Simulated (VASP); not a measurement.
Wanted: the native input for a VASP 6.6.1 run.

| Quantity | Value |
| --- | --- |
| Task | single point |
| Functional | PBE |
| Dispersion | D3(BJ) |
| Potentials or basis | VASP PAW PBE potentials, release 64 (Sn_d, S, Se, H) |
| Cutoff | 400 eV |
| k mesh | 9 × 9 × 1 |
| Occupations | gaussian, width 0.05 eV |
| Spin | collinear spin |
| Starting moments | [0.0, 0.0, 0.0, 1.0] μB |
| Dipole correction | yes |
| Further INCAR settings | ALGO = Normal; EDIFF = 1e-06; NBANDS = 26; NELMDL = -8 |

The structure of SnHSeS lies in POSCAR:

```
SnHSeS
1.0
    3.6702597540      0.0000000000      0.0000000000
   -1.8351298770      3.1785381854      0.0000000000
    0.0000000000      0.0000000000     20.3330043968
Sn S Se H
1 1 1 1
Direct
    0.0000000000      0.0000000000      0.2826327887
    0.3333333333      0.6666666667      0.3606453947
    0.3333333333      0.6666666667      0.1967244939
    0.5555555556      0.4444444444      0.3680225633
```

The input as run:

INCAR

```
SYSTEM = SnHSeS
PREC = Accurate ; ENCUT = 400
EDIFF = 1E-6 ; ISMEAR = 0
SIGMA = 0.05 ; LREAL = .False.
LASPH = .True. ; NELM = 200
ALGO = Normal ; ISIF = 2
LWAVE = .False. ; LCHARG = .False.
ISPIN = 2 ; MAGMOM = 0 0 0 1
LORBIT = 11 ; LDIPOL = .True.
IDIPOL = 3 ; DIPOL = 0.5 0.5 0.302
GGA = PE ; IVDW = 12
NBANDS = 26 ; GGA_COMPAT = .False.
NELMDL = -8
```

KPOINTS

```
regular mesh
0
Gamma
  9 9 1
  0 0 0
```

Potentials or basis: VASP PAW PBE potentials, release 64 (Sn_d, S, Se, H).

The run is started by

```console
$ cat potpaw_PBE.64/Sn_d/POTCAR potpaw_PBE.64/S/POTCAR potpaw_PBE.64/Se/POTCAR potpaw_PBE.64/H/POTCAR > POTCAR
$ mpirun -np 1 vasp_std > vasp.out
```

Results of the run:

```yaml
Largest_force: 3.134 eV/Å
Net_moment: 0.00 μB per cell
Valence_electrons_inside_the_program's_atomic_spheres: Sn 12.24; S 3.73; Se 3.79; H 0.55
Dispersion_energy_per_atom: -0.207 eV
```

Run time: 8.3 min on 1 thread of Oxide Virtual Turin-like Processor, with other jobs on the host, peak memory 0.41 GiB.
